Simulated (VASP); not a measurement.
# ZrAl5N6 (P4/mmm) in VASP: relaxation of cell and atoms with PBE

Aim: the relaxation of cell and atoms of ZrAl5N6 with PBE.

Everything below comes from runs of VASP 6.6.1. Logs are shortened: lines on timing, memory, paths and dates and some standing lists are left out, and cuts for length are marked.

**1. The cell of the first run**

Symmetry: P4/mmm, No. 123, tetragonal system. Conventional cell: a = 2.989 Å, b = 2.989 Å, c = 12.551 Å, α = 90.00°, β = 90.00°, γ = 90.00°. Zr (site symmetry 4/mmm) has 6 N at 2.11 to 2.32 Å within 2.8 Å. Al (site symmetry 4mm) has 6 N at 1.98 to 2.11 Å within 2.6 Å. Within 2.6 Å of Al (site symmetry 4mm) lie 6 N at 1.99 to 2.30 Å. Al (site symmetry 4/mmm) has 6 N at 1.98 to 2.11 Å within 2.6 Å. N (site symmetry 4mm) has 5 Al at 1.98 to 2.11 Å and 1 Zr at 2.32 Å within 2.6 Å. N (site symmetry 4/mmm) has 4 Zr at 2.11 Å and 2 Al at 2.30 Å within 2.8 Å. N (site symmetry 4mm) has 6 Al at 1.98 to 2.11 Å within 2.6 Å. N (site symmetry 4/mmm) has 6 Al at 1.98 to 2.11 Å within 2.6 Å.

**2. Relaxation of cell and atoms, PBE**

Contents of INCAR:

```
SYSTEM = ZrAl5N6
PREC = Accurate
ENCUT = 600
EDIFF = 1E-6
ISMEAR = 0
SIGMA = 0.1
LREAL = .False.
LASPH = .True.
NELM = 100
ALGO = Normal
ISIF = 3
LWAVE = .False.
LCHARG = .False.
GGA = PE
IBRION = 2
NSW = 100
EDIFFG = -0.01
```

Contents of KPOINTS:

```
Automatic mesh
0
Gamma
  12 12 4
  0 0 0
```

Contents of POSCAR:

```
ZrAl5N6
1.0
    2.9886358714      0.0000000000      0.0000000000
    0.0000000000      2.9886358714      0.0000000000
    0.0000000000      0.0000000000     12.5512551590
Zr Al N
1 5 6
Direct
    0.0000000000      0.0000000000      0.0000000000
    0.0000000000      0.0000000000      0.6576348563
    0.5000000000      0.5000000000      0.8166183101
    0.5000000000      0.5000000000      0.1833816899
    0.0000000000      0.0000000000      0.3423651437
    0.5000000000      0.5000000000      0.5000000000
    0.0000000000      0.0000000000      0.8151598782
    0.5000000000      0.5000000000      0.0000000000
    0.0000000000      0.0000000000      0.1848401218
    0.5000000000      0.5000000000      0.3419560267
    0.0000000000      0.0000000000      0.5000000000
    0.5000000000      0.5000000000      0.6580439733
```

Potentials or basis: VASP PAW PBE potentials, release 64 (Zr_sv, Al, N).

Started as:

```
cat potpaw_PBE.64/Zr_sv/POTCAR potpaw_PBE.64/Al/POTCAR potpaw_PBE.64/N/POTCAR > POTCAR
mpirun -np 1 vasp_std > vasp.out
```

OUTCAR:

```text
SYSTEM = ZrAl5N6
   PREC = Accurate
   ENCUT = 600
   EDIFF = 1E-6
   ISMEAR = 0
   LREAL = .False.
   LASPH = .True.
   NELM = 100
   ISIF = 3
   GGA = PE
   IBRION = 2
   NSW = 100
   EDIFFG = -0.01

 ion  position               nearest neighbor table
   1  0.000  0.000  0.000-   8 2.11   8 2.11   8 2.11   8 2.11   9 2.32   7 2.32   4 3.12   4 3.12
                             3 3.12   4 3.12   3 3.12   3 3.12   4 3.12   3 3.12
   2  0.000  0.000  0.658-   7 1.98  11 1.98  12 2.11  12 2.11  12 2.11  12 2.11   6 2.89   6 2.89
                             6 2.89   6 2.89   3 2.91   3 2.91   3 2.91   3 2.91
   3  0.500  0.500  0.817-  12 1.99   7 2.11   7 2.11   7 2.11   7 2.11   8 2.30   2 2.91   2 2.91
                             2 2.91   2 2.91   1 3.12   1 3.12   1 3.12   1 3.12
   4  0.500  0.500  0.183-  10 1.99   9 2.11   9 2.11   9 2.11   9 2.11   8 2.30   5 2.91   5 2.91
                             5 2.91   5 2.91   1 3.12   1 3.12   1 3.12   1 3.12
   5  0.000  0.000  0.342-   9 1.98  11 1.98  10 2.11  10 2.11  10 2.11  10 2.11   6 2.89   6 2.89
                             6 2.89   6 2.89   4 2.91   4 2.91   4 2.91   4 2.91
   6  0.500  0.500  0.500-  10 1.98  12 1.98  11 2.11  11 2.11  11 2.11  11 2.11   5 2.89   5 2.89
                             2 2.89   5 2.89   2 2.89   2 2.89   5 2.89   2 2.89
   7  0.000  0.000  0.815-   2 1.98   3 2.11   3 2.11   3 2.11   3 2.11   1 2.32
   8  0.500  0.500  0.000-   1 2.11   1 2.11   1 2.11   1 2.11   4 2.30   3 2.30
   9  0.000  0.000  0.185-   5 1.98   4 2.11   4 2.11   4 2.11   4 2.11   1 2.32
  10  0.500  0.500  0.342-   6 1.98   4 1.99   5 2.11   5 2.11   5 2.11   5 2.11
  11  0.000  0.000  0.500-   2 1.98   5 1.98   6 2.11   6 2.11   6 2.11   6 2.11
  12  0.500  0.500  0.658-   6 1.98   3 1.99   2 2.11   2 2.11   2 2.11   2 2.11

  LATTYP: Found a simple tetragonal cell.
 ALAT       =     2.9886358714
 C/A-ratio  =     4.1996602126

  Lattice vectors:

 A1 = (   2.9886358714,   0.0000000000,   0.0000000000)
 A2 = (   0.0000000000,   2.9886358714,   0.0000000000)
 A3 = (   0.0000000000,   0.0000000000,  12.5512551590)

Analysis of symmetry for initial positions (statically):
=====================================================================
 Subroutine PRICEL returns:
 Original cell was already a primitive cell.

 Routine SETGRP: Setting up the symmetry group for a
 simple tetragonal supercell.

 Subroutine GETGRP returns: Found 16 space group operations
 (whereof 16 operations were pure point group operations)
 out of a pool of 16 trial point group operations.

The static configuration has the point symmetry D_4h.

Analysis of symmetry for dynamics (positions and initial velocities):
=====================================================================
 Subroutine PRICEL returns:
 Original cell was already a primitive cell.

 Routine SETGRP: Setting up the symmetry group for a
 simple tetragonal supercell.

 Subroutine GETGRP returns: Found 16 space group operations
 (whereof 16 operations were pure point group operations)
 out of a pool of 16 trial point group operations.

The dynamic configuration has the point symmetry D_4h.

 Subroutine INISYM returns: Found 16 space group operations
 (whereof 16 operations are pure point group operations),
 and found     1 'primitive' translations

----------------------------------------------------------------------------------------

                                     Primitive cell

  volume of cell :     112.1071

  direct lattice vectors                    reciprocal lattice vectors
     2.988635871  0.000000000  0.000000000     0.334600816  0.000000000  0.000000000
     0.000000000  2.988635871  0.000000000     0.000000000  0.334600816  0.000000000
     0.000000000  0.000000000 12.551255159     0.000000000  0.000000000  0.079673307

  length of vectors
     2.988635871  2.988635871 12.551255159     0.334600816  0.334600816  0.079673307

  position of ions in fractional coordinates (direct lattice)
     0.000000000  0.000000000  0.000000000
     0.000000000  0.000000000  0.657634856
     0.500000000  0.500000000  0.816618310
     0.500000000  0.500000000  0.183381690
     0.000000000  0.000000000  0.342365144
     0.500000000  0.500000000  0.500000000
     0.000000000  0.000000000  0.815159878
     0.500000000  0.500000000  0.000000000
     0.000000000  0.000000000  0.184840122
     0.500000000  0.500000000  0.341956027
     0.000000000  0.000000000  0.500000000
     0.500000000  0.500000000  0.658043973

  ion indices of the primitive-cell ions
   primitive index   ion index
                 1           1
                 2           2
                 3           3
                 4           4
                 5           5
                 6           6
                 7           7
                 8           8
                 9           9
                10          10
                11          11
                12          12

----------------------------------------------------------------------------------------

 KPOINTS: Automatic mesh

Automatic generation of k-mesh.
 Grid dimensions read from file:
 generate k-points for:   12   12    4

 Generating k-lattice:

  Cartesian coordinates                     Fractional coordinates (reciprocal lattice)
     0.027883401  0.000000000  0.000000000     0.083333333  0.000000000  0.000000000
     0.000000000  0.027883401  0.000000000     0.000000000  0.083333333  0.000000000
     0.000000000  0.000000000  0.019918327     0.000000000  0.000000000  0.250000000

  Length of vectors
     0.027883401  0.027883401  0.019918327

  Shift w.r.t. Gamma in fractional coordinates (k-lattice)
     0.000000000  0.000000000  0.000000000

 Subroutine IBZKPT returns following result:
 ===========================================

 Found     84 irreducible k-points:

 Following reciprocal coordinates:
            Coordinates               Weight
  0.000000  0.000000  0.000000      1.000000
  0.083333  0.000000  0.000000      4.000000
  0.166667  0.000000  0.000000      4.000000
  0.250000  0.000000  0.000000      4.000000
  0.333333  0.000000  0.000000      4.000000
  0.416667  0.000000  0.000000      4.000000
[... 16 lines left out ...]
  0.333333  0.333333  0.000000      4.000000
  0.416667  0.333333  0.000000      8.000000
 [... further k-points ...]
   k-points           NKPTS =     84   k-points in BZ     NKDIM =     84   number of bands    NBANDS=     35
   number of dos      NEDOS =    301   number of ions     NIONS =     12
   total plane-waves  NPLWV =  57600
   dimension x,y,z NGX =    24 NGY =   24 NGZ =  100
   dimension x,y,z NGXF=    48 NGYF=   48 NGZF=  200
   ions per type =               1   5   6
   NGX,Y,Z   is equivalent  to a cutoff of  13.35, 13.35, 13.25 a.u.
   NGXF,Y,Z  is equivalent  to a cutoff of  26.70, 26.70, 26.49 a.u.
 SYSTEM =  ZrAl5N6
   PREC   = accura    normal or accurate (medium, high low for compatibility)
   ISTART =      0    job   : 0-new  1-cont  2-samecut
   ICHARG =      2    charge: 1-file 2-atom 10-const
   ISPIN  =      1    spin polarized calculation?
   LNONCOLLINEAR =      F non collinear calculations
   LSORBIT =      F    spin-orbit coupling
   LASPH  =      T    aspherical Exc in radial PAW
   ENCUT  =  600.0 eV  44.10 Ry    6.64 a.u.   5.97  5.97 25.07*2*pi/ulx,y,z
   NELM   =    100;   NELMIN=  2; NELMDL= -5     # of ELM steps
   EDIFF  = 0.1E-05   stopping-criterion for ELM
   LREAL  =      F    real-space projection
   EDIFFG = -.1E-01   stopping-criterion for IOM
   NSW    =    100    number of steps for IOM
   IBRION =      2    ionic relax: 0-MD 1-quasi-New 2-CG
   NFREE  =      1    steps in history (QN), initial steepest desc. (CG)
   ISIF   =      3    stress and relaxation
   ISYM   =      2    0-nonsym 1-usesym 2-fastsym
   POTIM  = 0.5000    time-step for ionic-motion
   TEBEG  =    0.0;   TEEND  =   0.0 temperature during run
   PSTRESS=    0.0 pullay stress
   NELECT =      57.0000    total number of electrons
   NUPDOWN=      -1.0000    fix difference up-down
   EMIN   =  10.00;   EMAX   =-10.00  energy-range for DOS
   EFERMI =   0.00;   METHOD = LEGACY
   ISMEAR =     0;   SIGMA  =   0.10  broadening in eV -4-tet -1-fermi 0-gaus
   EFERMI_NEDOS =   21; number of points for ismear=-14 and -15
   IALGO  =     38    algorithm
   IMIX   =      4    mixing-type and parameters
     AMIX     =   0.40;   BMIX     =  1.00
     AMIX_MAG =   1.60;   BMIX_MAG =  1.00
  volume/ion in A,a.u.               =       9.34        63.04
  Fermi-wavevector in a.u.,A,eV,Ry     =   1.306638  2.469188 23.229277  1.707304
  Thomas-Fermi vector in A             =   2.437427
   LORBIT       =      0    0 simple, 1 ext, 2 COOP (PROOUT), +10 PAW based schemes
   GGA     = PE    functional components
   LHFCALC =     F    Hartree Fock is set to
   AEXX    =    0.0000 exact exchange contribution
   IVDW    =     0    specifies the selected vdW correction
   LEPSILON=     F    determine dielectric tensor
   LRPA    =     F    only Hartree local field effects (RPA)
 conjugate gradient relaxation of ions
 non-spin polarized calculation
 Gauss-broadening in eV      SIGMA  =   0.10
  energy-cutoff  :      600.00
  volume of cell :      112.11
 maximum number of plane-waves:      3784
 NGX is ok and might be reduce to    24

--------------------------------------- Ionic step        1  -------------------------------------------

 number of electron      57.0000011 magnetization

 Free energy of the ion-electron system (eV)
  ---------------------------------------------------
  ext. energy  EPLUGINS =         0.00000000
  ---------------------------------------------------
  free energy    TOTEN  =       -91.01658910 eV

  energy without entropy =      -91.00654991  energy(sigma->0) =      -91.01156951

------------------------ aborting loop because EDIFF is reached ----------------------------------------

  FORCE on cell =-STRESS in cart. coord.  units (eV):
  Direction    XX          YY          ZZ          XY          YZ          ZX
  --------------------------------------------------------------------------------------
  -------------------------------------------------------------------------------------
  Total        0.0605275      0.0605275     -0.3980021      0.0000000      0.0000000      0.0000000
  in kB        0.8650283      0.8650283     -5.6880417      0.0000000      0.0000000      0.0000000
  external PRESSURE =      -1.3193284 kB  Pullay stress =       0.0000000 kB
[... 125 lines left out ...]
--------------------------------------- Ionic step        4  -------------------------------------------

 number of electron      57.0000011 magnetization

 Free energy of the ion-electron system (eV)
  ---------------------------------------------------
  ext. energy  EPLUGINS =         0.00000000
  ---------------------------------------------------
  free energy    TOTEN  =       -91.01708218 eV

  energy without entropy =      -91.00670947  energy(sigma->0) =      -91.01189583

 E-fermi :  12.1134     XC(G=0): -12.0915

 val. band max:       12.0954656305   @ k =   0.3333   0.2500   0.5000
 cond. band min:      12.1146835115   @ k =   0.4167   0.3333   0.5000
 fundamental gap:      0.0192178810
 Fermi energy:        12.1133913358

 k-point     1 :       0.0000    0.0000    0.0000
  band No.  band energies     occupation
      1     -37.2836      2.00000
      2     -15.6809      2.00000
      3     -15.0361      2.00000
      4     -15.0361      2.00000
      5      -7.4613      2.00000
      6      -6.7606      2.00000
[... 901 lines left out ...]
     34      15.3916      0.00000
     35      16.2979      0.00000

 [... further k-points ...]

------------------------ aborting loop because EDIFF is reached ----------------------------------------

  FORCE on cell =-STRESS in cart. coord.  units (eV):
  Direction    XX          YY          ZZ          XY          YZ          ZX
  --------------------------------------------------------------------------------------
  -------------------------------------------------------------------------------------
  Total       -0.1017339     -0.1017339     -0.0079206      0.0000000      0.0000000     -0.0000000
  in kB       -1.4542760     -1.4542760     -0.1132239      0.0000000      0.0000000     -0.0000000
  external PRESSURE =      -1.0072586 kB  Pullay stress =       0.0000000 kB
[... 27 lines left out ...]
  FREE ENERGIE OF THE ION-ELECTRON SYSTEM (eV)
  ---------------------------------------------------
  free  energy   TOTEN  =       -91.0170821829 eV

  energy  without entropy=      -91.0067094711  energy(sigma->0) =      -91.01189583

 reached required accuracy - stopping structural energy minimisation
```

Run time: 6.1 min. Hardware: 1 thread of Intel Xeon 6975P-C (Granite Rapids), shared host; peak memory 0.48 GiB.

What came out:

| Quantity | Value |
| --- | --- |
| Free energy | -91.0171 eV |
| Relaxed volume | 9.34 Å³/atom |
| Relaxed cell | a = 2.992 Å, b = 2.992 Å, c = 12.524 Å, α = 90.00°, β = 90.00°, γ = 90.00° |
| Space group after relaxing (to 0.1 Å) | P4/mmm (No. 123) |
| Energy gained by relaxing | 0.0 meV/atom |
| Ionic steps | 4 |
| Pressure after relaxing | -0.1 GPa |
| Largest force after relaxing | 0.010 eV/Å |
| Band gap on the k mesh | zero (an odd number of electrons rules out a gap without spin polarisation) |

Forces on the atoms (eV/Å):
```
Zr   0.000  0.000  0.000
Al   0.000  0.000  0.008
Al   0.000  0.000  0.009
Al   0.000  0.000 -0.009
Al   0.000  0.000 -0.008
Al   0.000  0.000  0.000
N    0.000  0.000  0.007
N    0.000  0.000  0.000
N    0.000  0.000 -0.007
N    0.000  0.000 -0.010
N    0.000  0.000  0.000
N    0.000  0.000  0.010
```

Stress tensor (GPa, compression positive):
```
-0.15  0.00  0.00
 0.00 -0.15  0.00
 0.00  0.00 -0.01
```

Step by step:
```csv
step,energy change (eV),largest force (eV/Å),pressure (GPa),volume (Å³)
1,0.0000,0.0202,-0.13,112.11
2,-0.0004,0.0243,0.13,111.98
3,-0.0004,0.0252,0.17,111.96
4,-0.0005,0.0099,-0.10,112.08
```

Final structure:
```
Zr Al N
1.0
     2.99154    0.00000    0.00000
     0.00000    2.99154    0.00000
     0.00000    0.00000   12.52392
Zr Al N
1 5 6
Direct
  0.00000 0.00000 0.00000
  0.00000 0.00000 0.65764
  0.50000 0.50000 0.81684
  0.50000 0.50000 0.18316
  0.00000 0.00000 0.34236
  0.50000 0.50000 0.50000
  0.00000 0.00000 0.81524
  0.50000 0.50000 0.00000
  0.00000 0.00000 0.18476
  0.50000 0.50000 0.34192
  0.00000 0.00000 0.50000
  0.50000 0.50000 0.65808
```

Caveat: an odd number of electrons without spin polarisation forces a metal; a magnetic or distorted state may lie lower.
